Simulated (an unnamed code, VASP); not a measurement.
## Two plane-wave programs on SiO2

```
Si O
1.0
     5.58989   -0.03502    0.00874
    -0.03502    5.57337    0.02647
    -2.76874   -2.74283    5.65531
Si O
4 8
Direct
  0.98042 0.38046 0.25280
  0.14228 0.74042 0.75803
  0.62263 0.00312 0.75963
  0.26863 0.86540 0.24646
  0.95495 0.47181 0.50255
  0.71427 0.27699 0.99093
  0.11581 0.12191 0.23116
  0.13846 0.62944 0.27141
  0.87283 0.87277 0.75405
  0.38091 0.87586 0.72630
  0.27564 0.72018 0.00166
  0.53316 0.04163 0.50501
```

Change from the starting cell: cell x1, atoms moved at random (sigma 0.05 Å) and cell strained at random (1.5 %), then relaxed without symmetry.

Alike in both runs: task relaxation of cell and atoms; functional PBE; k mesh 4 × 4 × 4; occupations gaussian, width 0.1 eV; no spin polarisation.

```csv
,VASP,unnamed code
version,VASP 6.6.1,unnamed code
potentials or method,"VASP PAW PBE potentials, release 64 (Si, O)","scalar-relativistic, plane waves, PAW"
plane-wave cutoff (eV),600,420
valence electrons in the cell,64,64
```

```csv
,VASP,unnamed code,unnamed code less VASP
"gap on the k mesh at the Fermi level, each at its own relaxed structure (eV)",4.84,4.99,+0.144
relaxed volume (Å³/atom),15.17,14.19,-0.978
relaxed length of the cell vector where the two differ most in proportion (Å),5.675,5.510,-0.1656
```

One of these differences is far larger than is usual between the two programs; its cause wasn't traced.

Time and hardware:

|  | VASP | unnamed code |
| --- | --- | --- |
| wall time | not given | 93 s |
| run on | 1 MPI rank | 1 thread |
| processor | AMD EPYC 7R13 (Zen 3) | Intel Xeon 6975P-C (Granite Rapids) |
| GPUs | 1 NVIDIA H100 GPU | none |
| launch command | `mpirun -np 1 vasp_std > vasp.out` | `dft run input.yaml --threads 1 --pin off --max-ram 2560MiB --backend cpu --events-out ev --progress --plain --runs-dir out` |

Each time is that of a single run on a host shared with other jobs, which can slow it. The unnamed code's time covers its whole relaxation, of 8 steps. The unnamed code was a development build. These times show the scale of the cost.
